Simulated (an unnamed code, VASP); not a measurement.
# GaP in VASP and in the unnamed code

The input INCAR:

```
SYSTEM = GaP
PREC     = Accurate       ! precision mode
ENCUT    = 400            ! plane-wave cutoff, eV
EDIFF    = 1E-6           ! SCF threshold, eV
ISMEAR   = 0              ! smearing method
SIGMA    = 0.05           ! smearing width, eV
LREAL    = .FALSE.        ! projectors in reciprocal space
LASPH    = .TRUE.         ! aspherical terms in the spheres
NELM     = 120            ! most SCF steps
ALGO     = Normal         ! electronic algorithm
ISIF     = 2              ! what is computed and relaxed
LWAVE    = .FALSE.        ! write WAVECAR
LCHARG   = .FALSE.        ! write CHGCAR
LDIPOL   = .TRUE.       
IDIPOL   = 3            
DIPOL    = 0.5 0.5 0.359
GGA      = PE             ! functional
IVDW     = 12             ! dispersion correction
NBANDS   = 26             ! bands
GGA_COMPAT= .FALSE.      
NELMDL   = -8
```

KPOINTS

```
regular mesh
0
G
  9 9 1
  0 0 0
```

The input POSCAR:

```
GaP
1.0
    3.8810980839      0.0000000000      0.0000000000
   -1.9405490420      3.3611295353      0.0000000000
    0.0000000000      0.0000000000     18.2908070583
Ga P
2 2
Direct
    0.3333333333      0.6666666667      0.2676428390
    0.0000000000      1.0000000000      0.4729592866
    0.6666666667      0.3333333333      0.2460252293
    0.3333333333      0.6666666667      0.4513416769
```

Input for the unnamed code:

```yaml
crystal:
  lattice:
    - [3.8810980839, 0.0, 0.0]
    - [-1.940549042, 3.3611295353, 0.0]
    - [0.0, 0.0, 18.2908070583]
  atoms:
    - { symbol: Ga, position: [0.3333333333, 0.6666666667, 0.267642839] }
    - { symbol: P, position: [0.6666666667, 0.3333333333, 0.2460252293] }
    - { symbol: Ga, position: [0.0, 1.0, 0.4729592866] }
    - { symbol: P, position: [0.3333333333, 0.6666666667, 0.4513416769] }
basis:
  ecutwfc: 420
kpoints:
  mp_grid: { grid: [9, 9, 1] }
hamiltonian:
  xc: pbe
  dispersion: d3bj
scf:
  occupations: { method: gaussian, width: 0.05 }
output:
  forces: true
  eigenvalues: true
  write_density: true
  write_potential: true
  elf: true
  volumetric_format: npy
efield:
  axis: 3
  dipole_correction: true
  ramp_width: 0.04
```

Alike in both runs: task single point; functional PBE; dispersion D3(BJ); k mesh 9 × 9 × 1; occupations gaussian, width 0.05 eV; no spin polarisation.

|  | VASP | unnamed code |
| --- | --- | --- |
| version | VASP 6.6.1 | unnamed code |
| potentials or method | VASP PAW PBE potentials, release 64 (Ga_d, P), cutoff 400 eV | scalar-relativistic, plane waves, PAW |
| valence electrons in the cell | 36 | 36 |

```tsv
	VASP	unnamed code	unnamed code less VASP
gap on the k mesh at the Fermi level (eV)	0.71	0.70	-0.012
least direct gap on the mesh (eV)	1.04	1.03	-0.006
rms of the force components (eV/Å)	0.103	0.101	-0.0016
```

The unnamed code's warnings: xc potential rough in thin density.

Time and hardware:

|  | VASP | unnamed code |
| --- | --- | --- |
| wall time | not given | 3.2 s |
| run on | 1 core | 4 threads |
| processor | Intel Xeon 6975P-C (Granite Rapids) | Arm Neoverse V1 |
| launch command | `mpirun -np 1 vasp_std > vasp.out` | `dft run input.yaml --threads 4 --pin off --max-ram 12288MiB --backend cpu --events-out ev --progress --plain --runs-dir out` |

Each run was timed once on a shared host, so it is rough. A run may also have computed things that aren't shown. The unnamed code was a development build.
